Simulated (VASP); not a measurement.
Wanted: the native input for a VASP 6.6.1 run.

- Task: single point
- Functional: PBEsol
- Dispersion: D4
- Potentials or basis: VASP PAW PBE potentials, release 64 (Ge_d)
- Cutoff: 410 eV
- k mesh: 12 × 12 × 1
- Occupations: gaussian, width 0.03 eV
- Spin: no spin polarisation
- Dipole correction: yes
- Further INCAR settings: ALGO = Normal; EDIFF = 1e-06; NBANDS = 21; NELMDL = -8

The structure of Ge lies in POSCAR:

```
Ge
1.0
    3.9769176296      0.0000000000      0.0000000000
   -1.9884588148      3.4441116960      0.0000000000
    0.0000000000      0.0000000000     25.1599999975
Ge
2
Direct
    0.3333333333      0.6666666667      0.2785967833
    0.6666666667      0.3333333333      0.3048690355
```

The input as run:

INCAR

```
SYSTEM = Ge
PREC = Accurate ; ENCUT = 410
EDIFF = 1E-6 ; ISMEAR = 0
SIGMA = 0.03 ; LREAL = .FALSE.
LASPH = .TRUE. ; NELM = 120
ALGO = Normal ; ISIF = 2
LWAVE = .FALSE. ; LCHARG = .TRUE.
LDIPOL = .TRUE. ; IDIPOL = 3
DIPOL = 0.5 0.5 0.292 ; GGA = PS
IVDW = 13 ; LELF = .TRUE.
LVHAR = .TRUE. ; LVACPOTAV = .TRUE.
NBANDS = 21 ; GGA_COMPAT = .FALSE.
NELMDL = -8
```

KPOINTS

```
regular mesh
0
G
  12 12 1
  0 0 0
```

Potentials or basis: VASP PAW PBE potentials, release 64 (Ge_d).

Command:

```sh
$ cat potpaw_PBE.64/Ge_d/POTCAR > POTCAR
$ mpirun -np 1 vasp_std > vasp.out
```

It gave:

```yaml
Largest_force: 0.011 eV/Å
Band_gap_on_the_k_mesh: zero (filled and empty bands touch)
Dispersion_energy_per_atom: -0.086 eV
```

Caveat: the PAW data sets were made with another functional, which shifts forces and pressure a little.

It took 4.8 min on 1 thread of Intel Xeon 8259CL, on a shared host, peak memory 0.37 GiB.
